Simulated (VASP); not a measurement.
Set up this calculation in VASP 6.6.1, as the native input.

```yaml
Task: single point
Functional: LDA
Potentials_or_basis: VASP PAW LDA potentials, release 64 (Si, Cu)
Cutoff: 520 eV
k_mesh: 2 × 2 × 2
Occupations: fermi-dirac, width 0.05 eV
Spin: collinear spin
Starting_moments: "[0.0, 0.0, 0.0, 0.0, 0.0, 0.0, 0.0, 0.0, 0.0, 0.0, 0.0, 0.0, 0.0, 0.0, 0.0, 0.0, 1.0] μB"
Dipole_correction: no
Further_INCAR_settings: LREAL = Auto; ALGO = Normal; EDIFF = 1e-07; NBANDS = 56
```

The structure of CuSi16 (a cell with a defect) lies in POSCAR:

```
CuSi16
1.0
    0.0000000000      5.4300000000      5.4300000000
    5.4300000000      0.0000000000      5.4300000000
    5.4300000000      5.4300000000      0.0000000000
Si Cu
16 1
Direct
    0.0136174340     -0.0106793306     -0.0016768546
    0.1283230806      0.1153754621      0.1414747470
   -0.0350599876      0.0097942575      0.5118103217
    0.1276166769      0.1148978873      0.6145824004
    0.0142707096      0.4982470886     -0.0012263572
    0.1552008394      0.6152797070      0.1148891713
    0.0139310164      0.4980976642      0.4889441176
    0.1290103355      0.6396548364      0.6157892795
    0.5013709541     -0.0057787776      0.0110310586
    0.6404902884      0.1185011822      0.1206425169
    0.5008072343     -0.0058611848      0.4936569201
    0.5876005705      0.1373707305      0.6374740014
    0.5280141283      0.4912449729     -0.0093818582
    0.6410340430      0.6211328855      0.1208396289
    0.5018951504      0.5106772095      0.4938994882
    0.6407541325      0.6210785969      0.6176700037
    0.1539783933      0.2803784124      0.7822099149
```

These files were run (other wordings do the same):

INCAR

```
ALGO = Normal ; EDIFF = 1E-7
ENCUT = 520 ; GGA = CA
ISIF = 2 ; ISMEAR = -1
ISPIN = 2 ; LASPH = True
LCHARG = False ; LMAXMIX = 4
LORBIT = 11 ; LREAL = Auto
LWAVE = False ; MAGMOM = 0 0 0 0 0 0 0 0 0 0 0 0 0 0 0 0 1
NBANDS = 56 ; NELM = 150
PREC = Accurate ; SIGMA = 0.05
```

KPOINTS

```
k-points
0
Gamma
  2 2 2
```

Potentials or basis: VASP PAW LDA potentials, release 64 (Si, Cu).

Launch:

```console
$ cat potpaw_LDA.64/Si/POTCAR potpaw_LDA.64/Cu/POTCAR > POTCAR
$ mpirun -np 1 vasp_std > vasp.out
```

Results of the run:

- Pressure: 0.3 GPa
- Largest force: 0.112 eV/Å
- Net moment: 0.00 μB per cell
- Valence electrons inside the program's atomic spheres: Si 1.70, 1.71, 1.72 (each value once); Cu 10.19

Caveat: the k points lie up to 0.50 Å⁻¹ apart.

It took 12 min on 1 thread of Intel(R) Xeon(R) Platinum 8488C (Sapphire Rapids) (shared host), peak memory 0.49 GiB.
